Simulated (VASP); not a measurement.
Wanted: the native input for a VASP 6.6.1 run.

- Task: single point
- Functional: PBE
- Potentials or basis: VASP PAW PBE potentials, release 64 (C, O, H)
- Cutoff: 520 eV
- k mesh: 2 × 2 × 1
- Occupations: gaussian, width 0.02 eV
- Spin: collinear spin, zero start
- Starting moments: [0.0, 0.0, 0.0, 0.0, 0.0, 0.0, 0.0, 0.0, 0.0, 0.0, 0.0, 0.0, 0.0, 0.0, 0.0, 0.0, 0.0, 0.0, 0.0, 0.0] μB
- Dipole correction: no
- Further INCAR settings: LREAL = Auto; ALGO = Normal; EDIFF = 1e-06; NBANDS = 60

The structure of HC18O lies in POSCAR:

```
HC18O
1.0
    7.3980000000      0.0000000000      0.0000000000
   -3.6990000000      6.4068560000      0.0000000000
    0.0000000000      0.0000000000     11.0000000000
C O H
18 1 1
Direct
   -0.0174485319     -0.0075634601      0.0848922727
    0.2048585708      0.1033638028      0.0925590909
   -0.0175404539      0.3257977080      0.0829939091
    0.2049270758      0.4364835108      0.0828076364
   -0.0171339224      0.6590681919      0.0831732727
    0.2053180435      0.7699272467      0.0840094545
    0.3164046911     -0.0081433077      0.0900695455
    0.5384757652      0.1030702110      0.0839169091
    0.3159153020      0.3258081655      0.0848311818
    0.5382805612      0.4366552019      0.0832844545
    0.3162376691      0.6591368684      0.0823190000
    0.5385363588      0.7697377622      0.0826582727
    0.6493153947     -0.0078620465      0.0824111818
    0.8719774992      0.1034572964      0.0827052727
    0.6494198440      0.3255642081      0.0832530909
    0.8717719926      0.4367653963      0.0824833636
    0.6494945194      0.6590474329      0.0823049091
    0.8718681976      0.7702370710      0.0832022727
    0.2198536937      1.0174013588      0.2913040000
    0.3320242829      1.1335268032      0.3357303636
```

The input as run:

INCAR

```
PREC = Accurate
ENCUT = 520
EDIFF = 1E-6
ISMEAR = 0
SIGMA = 0.02
LREAL = Auto
LASPH = T
NELM = 150
ALGO = Normal
ISIF = 2
LWAVE = F
LCHARG = F
ISPIN = 2
MAGMOM = 0 0 0 0 0 0 0 0 0 0 0 0 0 0 0 0 0 0 0 0
LORBIT = 11
GGA = PE
NBANDS = 60
```

KPOINTS

```
Automatic mesh
0
Gamma
  2 2 1
```

Potentials or basis: VASP PAW PBE potentials, release 64 (C, O, H).

Run with:

```console
$ cat potpaw_PBE.64/C/POTCAR potpaw_PBE.64/O/POTCAR potpaw_PBE.64/H/POTCAR > POTCAR
$ mpirun -np 1 vasp_std > vasp.out
```

Results of the run:

```yaml
Largest_force: 0.120 eV/Å
Net_moment: 0.00 μB per cell
Valence_electrons_inside_the_program's_atomic_spheres: C 2.65, 2.62, 2.64 (each value once); O 4.98; H 0.75
```

Caveat: the k points lie up to 0.49 Å⁻¹ apart; there is no dipole correction, which matters where the two faces differ; no moment was typed at the start, so none could form.

Wall time 11 min on 1 thread of Intel(R) Xeon(R) Platinum 8259CL CPU @ 2.50GHz (Skylake/Cascade Lake), on a shared host, peak memory 0.82 GiB.
